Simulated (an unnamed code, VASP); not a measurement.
Ti3Ag in VASP and in the unnamed code

INCAR

```
SYSTEM = Ti3Ag
PREC     = Accurate       ! precision mode
ENCUT    = 520            ! plane-wave cutoff, eV
EDIFF    = 1E-8           ! SCF threshold, eV
ISMEAR   = -1             ! smearing method
SIGMA    = 0.08           ! smearing width, eV
LREAL    = .FALSE.        ! projectors in reciprocal space
LASPH    = .TRUE.         ! aspherical terms in the spheres
NELM     = 60             ! most SCF steps
ALGO     = Normal         ! electronic algorithm
ISIF     = 2              ! what is computed and relaxed
LWAVE    = .FALSE.        ! write WAVECAR
LCHARG   = .FALSE.        ! write CHGCAR
GGA      = CA             ! functional
LEFG     = .TRUE.       
NBANDS   = 32             ! bands
```

KPOINTS

```
Automatic mesh
0
G
  9 9 9
  0 0 0
```

POSCAR

```
Ti3Ag
1.0
    4.1304119821      0.0000000000      0.0000000000
    0.0000000000      4.1304119821      0.0000000000
    0.0000000000      0.0000000000      3.8966150774
Ti Ag
3 1
Direct
    0.0000000000      0.5000000000      0.5000000000
    0.5000000000      0.0000000000      0.5000000000
    0.5000000000      0.5000000000      0.0000000000
    0.0000000000      0.0000000000      0.0000000000
```

Input for the unnamed code:

```yaml
crystal:
  lattice:
    - [4.1304119821, 0.0, 0.0]
    - [0.0, 4.1304119821, 0.0]
    - [0.0, 0.0, 3.8966150774]
  atoms:
    - { symbol: Ti, position: [0.0, 0.5, 0.5] }
    - { symbol: Ti, position: [0.5, 0.0, 0.5] }
    - { symbol: Ti, position: [0.5, 0.5, 0.0] }
    - { symbol: Ag, position: [0.0, 0.0, 0.0] }
kpoints:
  mp_grid: { grid: [9, 9, 9] }
scf:
  occupations: { method: fermi_dirac, width: 0.08 }
hamiltonian:
  xc: lda
  pseudopotentials: { kind: all_electron, datasets: crystal }
output:
  forces: true
  stress: true
  eigenvalues: true
  efg: { contact_densities: true }
```

Change from the starting cell: volume scaled by 0.96, crystal datasets.

Alike in both runs: task electric field gradients; functional LDA; k mesh 9 × 9 × 9; occupations fermi-dirac, width 0.08 eV; no spin polarisation.

|  | VASP | unnamed code |
| --- | --- | --- |
| version | VASP 6.6.1 | unnamed code |
| potentials or method | VASP PAW LDA potentials, release 64 (Ti_sv, Ag), cutoff 520 eV | all-electron PAW with datasets made for the crystal, scalar-relativistic |

|  | VASP | unnamed code | unnamed code less VASP |
| --- | --- | --- | --- |
| pressure (GPa) | -5.6 | -5.7 | -0.08 |
| traceless stress, the component that is largest in VASP (GPa) | 1.46 | 1.46 | +0.002 |
| size of Vzz on the site where it differs most (V/Å²) | 5.2 | 8.2 | +3.07 |

LDA's correlation is that of Perdew and Zunger in VASP and of Perdew and Wang (1992) in the unnamed code. The unnamed code ran all-electron here, and VASP with PAW potentials.

Run times:

- unnamed code: 47 s of wall time on 1 thread of an Arm Neoverse V1, started by `dft run input.yaml --threads 1 --pin off --max-ram 4096MiB --backend cpu --events-out ev --progress --plain --runs-dir out`.

Each run was timed once on a shared host, so it is rough. A run may also have computed things that aren't shown. The unnamed code was a development build.
